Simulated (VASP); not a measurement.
## BN: relaxation of cell and atoms with PBE

BN:

```
CELL_PARAMETERS angstrom
0.00000 1.80750 1.80750
1.80750 0.00000 1.80750
1.80750 1.80750 0.00000
ATOMIC_POSITIONS crystal
B 0.00000 0.00000 0.00000
N 0.25000 0.25000 0.25000
```

```json
{
 "Program": "VASP 6.6.1",
 "Task": "relaxation of cell and atoms",
 "Functional": "PBE",
 "Potentials or basis": "VASP PAW PBE potentials, release 64 (B, N)",
 "Cutoff": "600 eV",
 "k mesh": "12 × 12 × 12",
 "Occupations": "gaussian, width 0.02 eV",
 "Spin": "no spin polarisation",
 "Dipole correction": "no",
 "Further INCAR settings": "ALGO = Normal; EDIFF = 1e-07; IBRION = 2; EDIFFG = -0.002; NSW = 100; ISIF = 3"
}
```

* Relaxed volume: 5.95 Å³/atom
* Relaxed cell: a = 2.563 Å, b = 2.563 Å, c = 2.563 Å, α = 60.00°, β = 60.00°, γ = 60.00°
* Space group after relaxing (to 0.1 Å): F-43m (No. 216)
* Energy gained by relaxing: 0.4 meV/atom
* Ionic steps: 3
* Pressure after relaxing: 0.0 GPa
* Band gap on the k mesh: 4.45 eV (least direct gap 8.78 eV)

The path:
```tsv
step	energy change (eV)	largest force (eV/Å)	pressure (GPa)	volume (Å³)
1	0.0000	0.0000	3.01	11.81
2	0.0000	0.0000	-2.96	12.00
3	-0.0009	0.0000	0.01	11.90
```

Final structure:
```xyz
2
Lattice="0.0000 1.8123 1.8123 1.8123 0.0000 1.8123 1.8123 1.8123 0.0000" Properties=species:S:1:pos:R:3 pbc="T T T"
B     0.0000    0.0000    0.0000
N     0.9061    0.9061    0.9061
```

Levels at points of the mesh, in eV from the valence-band top:
| k point | band 1 | band 2 | band 3 | band 4 | band 5 | band 6 | band 7 | band 8 |
| --- | --- | --- | --- | --- | --- | --- | --- | --- |
| (0.00, 0.00, 0.00) | -20.14 | 0.00 | 0.00 | 0.00 | 8.78 | 8.78 | 8.78 | 10.22 |
| (0.50, 0.00, 0.00) | -15.96 | -10.62 | -1.93 | -1.93 | 10.04 | 10.66 | 10.66 | 15.18 |
| (0.50, 0.50, 0.00) | -14.61 | -8.86 | -4.86 | -4.86 | 4.45 | 9.19 | 17.80 | 17.80 |

Run time: 13 s on 1 thread of Intel Xeon 8481C, on a shared host, peak memory 0.12 GiB.

A k mesh can miss the band edges. Zero-point motion and thermal expansion aren't in these numbers.
